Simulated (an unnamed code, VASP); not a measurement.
# Ge: VASP beside the unnamed code

The input INCAR:

```
PREC = Accurate
ENCUT = 520
EDIFF = 1E-6
ISMEAR = -1
SIGMA = 0.05
LREAL = False
LASPH = True
NELM = 60
ALGO = Normal
ISIF = 2
LWAVE = False
LCHARG = True
GGA = PS
LELF = True
LVHAR = True
NBANDS = 36
```

File KPOINTS:

```
Automatic mesh
0
Gamma
  11 11 6
```

The input POSCAR:

```
Ge
1.0
    3.9975858431      0.0000000000      0.0000000000
   -1.9987929216      3.4620108940      0.0000000000
    0.0000000000      0.0000000000      6.4013966115
Ge
4
Direct
    0.6666666667      0.3333333333      0.0629012500
    0.3333333333      0.6666666667      0.5629012500
    0.6666666667      0.3333333333      0.4370987500
    0.3333333333      0.6666666667      0.9370987500
```

Input for the unnamed code:

```yaml
crystal:
  lattice:
    - [3.9975858431, 0.0, 0.0]
    - [-1.9987929216, 3.462010894, 0.0]
    - [0.0, 0.0, 6.4013966115]
  atoms:
    - { symbol: Ge, position: [0.6666666667, 0.3333333333, 0.06290125] }
    - { symbol: Ge, position: [0.3333333333, 0.6666666667, 0.56290125] }
    - { symbol: Ge, position: [0.6666666667, 0.3333333333, 0.43709875] }
    - { symbol: Ge, position: [0.3333333333, 0.6666666667, 0.93709875] }
kpoints:
  mp_grid: { grid: [11, 11, 6] }
  band_path:
    path:
      - [0.0, 0.0, 0.0]
      - [0.5, 0.0, 0.0]
      - [0.3333333333, 0.3333333333, 0.0]
      - [0.0, 0.0, 0.0]
      - [0.0, 0.0, 0.5]
      - [0.5, 0.0, 0.5]
      - [0.3333333333, 0.3333333333, 0.5]
      - [0.0, 0.0, 0.5]
      - [0.5, 0.0, 0.5]
    npoints: 5
scf:
  occupations: { method: fermi_dirac, width: 0.05 }
hamiltonian:
  xc: pbesol
  pseudopotentials: { kind: all_electron, lapw: { basis_error: 0.001 } }
output:
  forces: true
  stress: true
  eigenvalues: true
```

Change from the starting cell: zz strain of -3 %.

Alike in both runs: task single point; functional PBEsol; k mesh 11 × 11 × 6; occupations fermi-dirac, width 0.05 eV; no spin polarisation.

|  | VASP | unnamed code |
| --- | --- | --- |
| version | VASP 6.6.1 | unnamed code |
| potentials or method | VASP PAW PBE potentials, release 64 (Ge_d), cutoff 520 eV | all-electron LAPW, scalar-relativistic |

The unnamed code gave:

| Quantity | Value |
| --- | --- |
| pressure (GPa) | 2.3 |
| traceless stress, the component that is largest in VASP (GPa) | 4.01 |
| rms of the force components (eV/Å) | 0.198 |

**Question.** Which values does VASP return?

**Answer.** Pressure (GPa): 2.2; traceless stress, the component that is largest in VASP (GPa): 4.02; rms of the force components (eV/Å): 0.197.

VASP's potentials were made for PBE, not for PBEsol. Atom by atom the forces differ by 0.001 eV/Å (rms over components). The unnamed code ran all-electron here, and VASP with PAW potentials.

Cost of the runs:

|  | VASP | unnamed code |
| --- | --- | --- |
| wall time | not given | 77 s |
| run on | 1 core | 1 thread |
| processor | Intel Xeon Platinum 8488C (Sapphire Rapids) | Intel Xeon Platinum 8375C (Ice Lake) |
| launch command | `mpirun -np 1 vasp_std > vasp.out` | `dft run input.yaml --threads 1 --pin off --max-ram 6144MiB --backend cpu --events-out ev --progress --plain --runs-dir out` |

Each time is that of a single run on a host shared with other jobs, which can slow it. A time includes anything else that the run computed. The unnamed code was a development build.
